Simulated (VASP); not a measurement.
The system is C.

```
CELL_PARAMETERS angstrom
1.22805 -2.12706 0.00000
1.22805 2.12706 0.00000
0.00000 0.00000 7.17327
ATOMIC_POSITIONS crystal
C 0.08338 0.91662 0.75314
C 0.58338 0.41662 0.24686
C 0.91662 0.08338 0.24686
C 0.41662 0.58338 0.75314
```

Base run:

- Program: VASP 6.6.1
- Functional: LDA
- Potentials or basis: VASP PAW LDA potentials, release 64 (C)
- Cutoff: 600 eV
- k mesh: 6 × 6 × 2, shifted
- Occupations: gaussian, width 0.1 eV
- Spin: no spin polarisation

Its results: pressure -3.7 GPa; largest force 0.024 eV/Å.

Task: After a change of settings the same cell gave: pressure 20.8 GPa; largest force 0.044 eV/Å. Which change was it?
A. k mesh from 6 × 6 × 2, shifted to 12 × 12 × 4, through Γ
B. k mesh from 6 × 6 × 2, shifted to 9 × 9 × 3, through Γ; occupations from gaussian, width 0.1 eV to gaussian, width 0.05 eV
C. k mesh from 6 × 6 × 2, shifted to 1 × 1 × 1, through Γ
D. k mesh from 6 × 6 × 2, shifted to 6 × 6 × 2, through Γ

Result: C.

Caveats: some runs use coarse meshes; the cell stands under tension (at least some runs).

Cost: 12 timed runs behind this (LDA single point; inputs of 4 atoms) needed 3.1 to 36 s of wall time each (median 13 s), on one MPI rank of Intel Xeon Platinum 8488C (Sapphire Rapids). Launch command of the longest: `mpirun -np 1 vasp_std > vasp.out`. The hosts were shared with other jobs.
